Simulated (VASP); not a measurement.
# Cu (Cmcm) in VASP: single point with PBE

Aim: the single point of Cu with PBE.

All numbers are computed with VASP 6.6.1; they aren't measurements. Logs are shortened: lines on timing, memory, paths and dates and some standing lists are left out, and cuts for length are marked.

**1. The cell of the first run**

The structure is orthorhombic, space group Cmcm (No. 63). The conventional cell has a = 2.437 Å, b = 7.953 Å, c = 2.475 Å, α = 90.00°, β = 90.00°, γ = 90.00°. Within 3.2 Å of Cu (site symmetry m2m) lie 10 Cu at 2.44 to 2.54 Å.

**2. Single point, PBE, collinear spin**

Input file INCAR:

```
PREC = Accurate
ENCUT = 600
EDIFF = 1E-6
ISMEAR = -1
SIGMA = 0.05
LREAL = False
LASPH = True
NELM = 200
ALGO = Normal
ISIF = 2
LWAVE = False
LCHARG = True
ISPIN = 2
MAGMOM = 1.2 1.2
LORBIT = 11
NUPDOWN = 2.4
LMAXMIX = 4
GGA = PE
LELF = True
LVHAR = True
NBANDS = 22
GGA_COMPAT = False
```

Input file KPOINTS:

```
Automatic mesh
0
Gamma
  14 14 13
```

Input file POSCAR:

```
Cu
1.0
    1.2184636900     -3.9763780104      0.0000000000
    1.2184636900      3.9763780104      0.0000000000
    0.0000000000      0.0000000000      2.4754955235
Cu
2
Direct
    0.1338666500      0.8661333500      0.2500000000
    0.8661333500      0.1338666500      0.7500000000
```

Potentials or basis: VASP PAW PBE potentials, release 64 (Cu).

On the command line:

```sh
$ cat potpaw_PBE.64/Cu/POTCAR > POTCAR
$ mpirun -np 1 vasp_std > vasp.out
```

OUTCAR:

```text
PREC = Accurate
   ENCUT = 600
   EDIFF = 1E-6
   ISMEAR = -1
   LREAL = False
   LASPH = True
   NELM = 200
   ISIF = 2
   ISPIN = 2
   LORBIT = 11
   NUPDOWN = 2.4
   GGA = PE

 ion  position               nearest neighbor table
   1  0.134  0.866  0.250-   2 2.46   2 2.46   2 2.54   2 2.54   2 2.54   2 2.54
   2  0.866  0.134  0.750-   1 2.46   1 2.46   1 2.54   1 2.54   1 2.54   1 2.54

  LATTYP: Found a base centered orthorhombic cell.
 ALAT       =     2.4369273800
 B/A-ratio  =     3.2634357864
 C/A-ratio  =     1.0158265461

  Lattice vectors:

 A1 = (   1.2184636900,  -3.9763780104,   0.0000000000)
 A2 = (   1.2184636900,   3.9763780104,   0.0000000000)
 A3 = (   0.0000000000,   0.0000000000,   2.4754955235)

Analysis of symmetry for initial positions (statically):
=====================================================================
 Subroutine PRICEL returns:
 Original cell was already a primitive cell.

 Routine SETGRP: Setting up the symmetry group for a
 base centered orthorhombic supercell.

 Subroutine GETGRP returns: Found  8 space group operations
 (whereof  4 operations were pure point group operations)
 out of a pool of  8 trial point group operations.

The static configuration has the point symmetry C_2h.
 The point group associated with its full space group is D_2h.

Analysis of symmetry for dynamics (positions and initial velocities):
=====================================================================
 Subroutine PRICEL returns:
 Original cell was already a primitive cell.

 Routine SETGRP: Setting up the symmetry group for a
 base centered orthorhombic supercell.

 Subroutine GETGRP returns: Found  8 space group operations
 (whereof  4 operations were pure point group operations)
 out of a pool of  8 trial point group operations.

The dynamic configuration has the point symmetry C_2h.
 The point group associated with its full space group is D_2h.

Analysis of structural, dynamic, and magnetic symmetry:
=====================================================================
 Subroutine PRICEL returns:
 Original cell was already a primitive cell.

 Routine SETGRP: Setting up the symmetry group for a
 base centered orthorhombic supercell.

 Subroutine GETGRP returns: Found  8 space group operations
 (whereof  4 operations were pure point group operations)
 out of a pool of  8 trial point group operations.

The overall configuration has the point symmetry C_2h.
 The point group associated with its full space group is D_2h.

 Subroutine INISYM returns: Found  8 space group operations
 (whereof  4 operations are pure point group operations),
 and found     1 'primitive' translations

----------------------------------------------------------------------------------------

                                     Primitive cell

  volume of cell :      23.9879

  direct lattice vectors                    reciprocal lattice vectors
     1.218463690 -3.976378010  0.000000000     0.410352811 -0.125742572  0.000000000
     1.218463690  3.976378010  0.000000000     0.410352811  0.125742572  0.000000000
     0.000000000  0.000000000  2.475495523     0.000000000  0.000000000  0.403959527

  length of vectors
     4.158874348  4.158874348  2.475495523     0.429186001  0.429186001  0.403959527

  position of ions in fractional coordinates (direct lattice)
     0.133866650  0.866133350  0.250000000
     0.866133350  0.133866650  0.750000000

  ion indices of the primitive-cell ions
   primitive index   ion index
                 1           1
                 2           2

----------------------------------------------------------------------------------------

 KPOINTS: Automatic mesh

Automatic generation of k-mesh.
 Grid dimensions read from file:
 generate k-points for:   14   14   13

 Generating k-lattice:

  Cartesian coordinates                     Fractional coordinates (reciprocal lattice)
     0.029310915 -0.008981612  0.000000000     0.071428571  0.000000000  0.000000000
     0.029310915  0.008981612  0.000000000     0.000000000  0.071428571  0.000000000
     0.000000000  0.000000000  0.031073810     0.000000000  0.000000000  0.076923077

  Length of vectors
     0.030656143  0.030656143  0.031073810

  Shift w.r.t. Gamma in fractional coordinates (k-lattice)
     0.000000000  0.000000000  0.000000000

 Subroutine IBZKPT returns following result:
 ===========================================

 Found    399 irreducible k-points:

 Following reciprocal coordinates:
            Coordinates               Weight
  0.000000  0.000000  0.000000      1.000000
  0.071429  0.000000  0.000000      4.000000
  0.142857  0.000000  0.000000      4.000000
  0.214286  0.000000  0.000000      4.000000
  0.285714  0.000000  0.000000      4.000000
  0.357143  0.000000  0.000000      4.000000
[... 16 lines left out ...]
  0.214286  0.142857  0.000000      4.000000
  0.285714  0.142857  0.000000      4.000000
 [... further k-points ...]
   k-points           NKPTS =    399   k-points in BZ     NKDIM =    399   number of bands    NBANDS=     22
   number of dos      NEDOS =    301   number of ions     NIONS =      2
   total plane-waves  NPLWV =  25920
   dimension x,y,z NGX =    36 NGY =   36 NGZ =   20
   dimension x,y,z NGXF=    72 NGYF=   72 NGZF=   40
   ions per type =               2
   NGX,Y,Z   is equivalent  to a cutoff of  14.39, 14.39, 13.43 a.u.
   NGXF,Y,Z  is equivalent  to a cutoff of  28.78, 28.78, 26.86 a.u.
 SYSTEM =  unknown system
   PREC   = accura    normal or accurate (medium, high low for compatibility)
   ISTART =      0    job   : 0-new  1-cont  2-samecut
   ICHARG =      2    charge: 1-file 2-atom 10-const
   ISPIN  =      2    spin polarized calculation?
   LNONCOLLINEAR =      F non collinear calculations
   LSORBIT =      F    spin-orbit coupling
   LASPH  =      T    aspherical Exc in radial PAW
   ENCUT  =  600.0 eV  44.10 Ry    6.64 a.u.   8.31  8.31  4.94*2*pi/ulx,y,z
   NELM   =    200;   NELMIN=  2; NELMDL= -5     # of ELM steps
   EDIFF  = 0.1E-05   stopping-criterion for ELM
   LREAL  =      F    real-space projection
   EDIFFG = 0.1E-04   stopping-criterion for IOM
   NSW    =      0    number of steps for IOM
   IBRION =     -1    ionic relax: 0-MD 1-quasi-New 2-CG
   NFREE  =      0    steps in history (QN), initial steepest desc. (CG)
   ISIF   =      2    stress and relaxation
   ISYM   =      2    0-nonsym 1-usesym 2-fastsym
   POTIM  = 0.5000    time-step for ionic-motion
   TEBEG  =    0.0;   TEEND  =   0.0 temperature during run
   PSTRESS=    0.0 pullay stress
   NELECT =      22.0000    total number of electrons
   NUPDOWN=       2.4000    fix difference up-down
   EMIN   =  10.00;   EMAX   =-10.00  energy-range for DOS
   EFERMI =   0.00;   METHOD = LEGACY
   ISMEAR =    -1;   SIGMA  =   0.05  broadening in eV -4-tet -1-fermi 0-gaus
   EFERMI_NEDOS =   21; number of points for ismear=-14 and -15
   IALGO  =     38    algorithm
   IMIX   =      4    mixing-type and parameters
     AMIX     =   0.40;   BMIX     =  1.00
     AMIX_MAG =   1.60;   BMIX_MAG =  1.00
  volume/ion in A,a.u.               =      11.99        80.94
  Fermi-wavevector in a.u.,A,eV,Ry     =   1.590566  3.005733 34.421366  2.529899
  Thomas-Fermi vector in A             =   2.689241
   LORBIT       =     11    0 simple, 1 ext, 2 COOP (PROOUT), +10 PAW based schemes
   GGA     = PE    functional components
   LHFCALC =     F    Hartree Fock is set to
   AEXX    =    0.0000 exact exchange contribution
   IVDW    =     0    specifies the selected vdW correction
   LEPSILON=     F    determine dielectric tensor
   LRPA    =     F    only Hartree local field effects (RPA)
 spin polarized calculation
  energy-cutoff  :      600.00
  volume of cell :       23.99
 maximum number of plane-waves:       813
 NGX is ok and might be reduce to    36

 number of electron      22.0000012 magnetization       2.4000001

 Free energy of the ion-electron system (eV)
  ---------------------------------------------------
  ext. energy  EPLUGINS =         0.00000000
  ---------------------------------------------------
  free energy    TOTEN  =        -3.18612871 eV

  energy without entropy =       -3.15526871  energy(sigma->0) =       -3.17069871

 E-fermi :   5.2935     XC(G=0): -12.6543

 val. band max:       11.2956350494   @ k =   0.3571   0.0000   0.0769
 cond. band min:       5.2938252819   @ k =   0.2857   0.0714   0.4615
 fundamental gap:     -6.0018097675
 Fermi energy:        11.3252243718

 spin component 1

 k-point     1 :       0.0000    0.0000    0.0000
  band No.  band energies     occupation
      1      -2.3710      1.00000
      2       1.4906      1.00000
      3       2.0297      1.00000
      4       2.4649      1.00000
      5       3.2099      1.00000
      6       3.4878      1.00000
[... 14 lines left out ...]
     21      31.8515      0.00000
     22      34.0513      0.00000

 k-point     2 :       0.0714    0.0000    0.0000
  band No.  band energies     occupation
      1      -2.2241      1.00000
      2       1.5398      1.00000
      3       2.0874      1.00000
      4       2.5151      1.00000
      5       3.2258      1.00000
      6       3.4857      1.00000
[... 14 lines left out ...]
     21      31.8525      0.00000
     22      34.3336      0.00000

 k-point     3 :       0.1429    0.0000    0.0000
  band No.  band energies     occupation
      1      -1.7919      1.00000
      2       1.6656      1.00000
      3       2.2520      1.00000
      4       2.6610      1.00000
      5       3.2700      1.00000
      6       3.4539      1.00000
[... 14 lines left out ...]
     21      34.1351      0.00000
     22      35.1140      0.00000
[... 476 lines left out ...]
 k-point    23 :       0.2143    0.1429    0.0000
  band No.  band energies     occupation
      1       0.4708      1.00000
      2       2.0750      1.00000
      3       2.4223      1.00000
      4       2.7995      1.00000
      5       3.3073      1.00000
      6       3.3794      1.00000
[... 14 lines left out ...]
     21      34.2991      0.00000
     22      35.3931      0.00000

 k-point    24 :       0.2857    0.1429    0.0000
  band No.  band energies     occupation
      1       1.1367      1.00000
      2       2.0440      1.00000
      3       2.4460      1.00000
      4       2.8607      1.00000
      5       3.2804      1.00000
      6       3.3954      1.00000
[... 14 lines left out ...]
     21      33.4377      0.00000
     22      34.7368      0.00000

 [... further k-points ...]

 spin component 2

 k-point     1 :       0.0000    0.0000    0.0000
  band No.  band energies     occupation
      1      -1.3329      1.00000
      2       2.3163      1.00000
      3       2.9408      1.00000
      4       3.3736      1.00000
      5       4.0148      1.00000
      6       4.2493      1.00000
[... 14 lines left out ...]
     21      32.7140      0.00000
     22      35.1774      0.00000

 k-point     2 :       0.0714    0.0000    0.0000
  band No.  band energies     occupation
      1      -1.1862      1.00000
      2       2.3654      1.00000
      3       2.9971      1.00000
      4       3.4242      1.00000
      5       4.0300      1.00000
      6       4.2477      1.00000
[... 14 lines left out ...]
     21      32.7332      0.00000
     22      35.4406      0.00000

 k-point     3 :       0.1429    0.0000    0.0000
  band No.  band energies     occupation
      1      -0.7548      1.00000
      2       2.4930      1.00000
      3       3.1546      1.00000
      4       3.5684      1.00000
      5       4.0715      1.00000
      6       4.2337      1.00000
[... 14 lines left out ...]
     21      35.2629      0.00000
     22      36.1849      0.00000
[... 476 lines left out ...]
 k-point    23 :       0.2143    0.1429    0.0000
  band No.  band energies     occupation
      1       1.4637      1.00000
      2       2.9170      1.00000
      3       3.2649      1.00000
      4       3.5811      1.00000
      5       4.1025      1.00000
      6       4.1340      1.00000
[... 14 lines left out ...]
     21      35.4150      0.00000
     22      36.3380      0.00000

 k-point    24 :       0.2857    0.1429    0.0000
  band No.  band energies     occupation
      1       2.0633      1.00000
      2       2.8893      1.00000
      3       3.2985      1.00000
      4       3.6546      1.00000
      5       4.0629      1.00000
      6       4.1209      1.00000
[... 14 lines left out ...]
     21      34.3599      0.00000
     22      35.8099      0.00000

 [... further k-points ...]

------------------------ aborting loop because EDIFF is reached ----------------------------------------

  FORCE on cell =-STRESS in cart. coord.  units (eV):
  Direction    XX          YY          ZZ          XY          YZ          ZX
  --------------------------------------------------------------------------------------
  -------------------------------------------------------------------------------------
  Total        4.9963319      2.8086321      3.6311840      0.0000000     -0.0000000      0.0000000
  in kB      333.7101893    187.5914501    242.5305431      0.0000000     -0.0000000      0.0000000
  external PRESSURE =     254.6107275 kB  Pullay stress =       0.0000000 kB

 VOLUME and BASIS-vectors are now :
 -----------------------------------------------------------------------------
  energy-cutoff  :      600.00
  volume of cell :       23.99
      direct lattice vectors                 reciprocal lattice vectors
     1.218463690 -3.976378010  0.000000000     0.410352811 -0.125742572  0.000000000
     1.218463690  3.976378010  0.000000000     0.410352811  0.125742572  0.000000000
     0.000000000  0.000000000  2.475495523     0.000000000  0.000000000  0.403959527

 POSITION                                       TOTAL-FORCE (eV/Angst)
 -----------------------------------------------------------------------------------
      1.21846      2.91177      0.61887         0.000000      0.003325      0.000000
      1.21846     -2.91177      1.85662         0.000000     -0.003325     -0.000000
 -----------------------------------------------------------------------------------
    total drift:                                0.000000     -0.000000      0.000000

  FREE ENERGIE OF THE ION-ELECTRON SYSTEM (eV)
  ---------------------------------------------------
  free  energy   TOTEN  =        -3.1861287091 eV

  energy  without entropy=       -3.1552687101  energy(sigma->0) =       -3.17069871

 total charge

# of ion       s       p       d       tot
------------------------------------------
    1        0.500   0.488   8.987   9.976
    2        0.500   0.488   8.987   9.976
--------------------------------------------------
tot          1.001   0.976  17.974  19.951

 magnetization (x)

# of ion       s       p       d       tot
------------------------------------------
    1        0.120   0.241   0.589   0.951
    2        0.120   0.241   0.589   0.951
--------------------------------------------------
tot          0.241   0.483   1.178   1.902
```

Wall time 15 min (1 thread of Intel Xeon 8259CL, shared host); peak memory 0.46 GiB.

Results:

```
Free energy                                           : -3.1861 eV
Pressure                                              : 25.5 GPa
Largest force                                         : 0.003 eV/Å
Net moment                                            : 2.40 μB per cell
Site moments                                          : Cu +0.95 μB
Valence electrons inside the program's atomic spheres : Cu 9.98
```

Forces on the atoms (eV/Å):
```
Cu   0.000  0.003  0.000
Cu   0.000 -0.003  0.000
```

Caveat: the stress differs along the axes, from 19 to 33 GPa; the total moment is fixed, so each spin has its own Fermi level and the state may be an excited one.
